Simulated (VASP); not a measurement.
Write the native input for VASP 6.6.1 that does the following.

```
Task                   : single point
Functional             : PBE
Potentials or basis    : VASP PAW PBE potentials, release 64 (Pb_d, O)
Cutoff                 : 520 eV
k mesh                 : 6 × 6 × 6
Occupations            : fermi-dirac, width 0.02 eV
Spin                   : no spin polarisation
Dipole correction      : no
Further INCAR settings : ALGO = Normal; EDIFF = 1e-06; NBANDS = 28
```

The structure of PbO lies in POSCAR:

```
PbO
1.0
    3.9306488567      0.0000000000      0.0000000000
    0.0000000000      3.9306488567      0.0000000000
    0.0000000000      0.0000000000      5.1020935436
Pb O
2 2
Direct
    0.0000000000      0.5000000000      0.2357271360
    0.5000000000      0.0000000000      0.7642728640
    0.0000000000      0.0000000000      0.0000000000
    0.5000000000      0.5000000000      0.0000000000
```

This cell differs from its parent crystal: epitaxial xy strain -1.2%.

These files were run (other wordings do the same):

INCAR

```
SYSTEM = PbO
ALGO = Normal
EDIFF = 1E-6
ENCUT = 520
GGA = PE
ISIF = 2
ISMEAR = -1
LASPH = .TRUE.
LCHARG = .TRUE.
LELF = .TRUE.
LREAL = .FALSE.
LVHAR = .TRUE.
LWAVE = .FALSE.
NBANDS = 28
NELM = 60
PREC = Accurate
SIGMA = 0.02
```

KPOINTS

```
k-points
0
G
  6 6 6
  0 0 0
```

Potentials or basis: VASP PAW PBE potentials, release 64 (Pb_d, O).

Command:

```bash
$ cat potpaw_PBE.64/Pb_d/POTCAR potpaw_PBE.64/O/POTCAR > POTCAR
$ mpirun -np 1 vasp_std > vasp.out
```

Results of the run:

The pressure is 5.6 GPa and the largest force is 0.426 eV/Å. The band gap on the k mesh is 1.15 eV (least direct gap 2.25 eV).

Caveat: the cell differs from its parent crystal (epitaxial xy strain -1.2%); the cell stands under pressure; spin-orbit coupling is left out, which moves the levels of the heavy elements.

Run time: 83 s on 1 thread of Intel(R) Xeon(R) Platinum 8259CL CPU @ 2.50GHz (Skylake/Cascade Lake), on a shared host, peak memory 0.22 GiB.
